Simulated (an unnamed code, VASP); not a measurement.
**One calculation of Br, two programs**

```xyz
1
Lattice="0.0000 2.0216 2.0216 2.0216 0.0000 2.0216 2.0216 2.0216 0.0000" Properties=species:S:1:pos:R:3 pbc="T T T"
Br    0.0000    0.0000    0.0000
```

Change from the starting cell: volume scaled by 0.72, to set the pressure.

Alike in both runs: task single point; functional LDA; k mesh 15 × 15 × 15; occupations fermi-dirac, width 0.1 eV; no spin polarisation.

```csv
,VASP,unnamed code
version,VASP 6.6.1,unnamed code
potentials or method,"VASP PAW LDA potentials, release 64 (Br)","PAW with the unnamed code's default frozen-core files, scalar-relativistic"
plane-wave cutoff (eV),500,420
valence electrons in the cell,7,7
```

```csv
,VASP,unnamed code,unnamed code less VASP
pressure (GPa),35.0,34.6,-0.35
```

LDA's correlation is that of Perdew and Zunger in VASP and of Perdew and Wang (1992) in the unnamed code. Both programs put the cell under a high pressure, so it lies far from rest at this level.

Time and hardware:

- unnamed code: 0.97 s of wall time on 1 thread of an Arm Neoverse V2, started by `dft run input.yaml --threads 1 --pin off --max-ram 3584MiB --backend cpu --events-out ev --progress --plain --runs-dir out`.

Each time is that of a single run on a host shared with other jobs, which can slow it. A run may also have computed things that aren't shown. The unnamed code was a development build. These times show the scale of the cost.
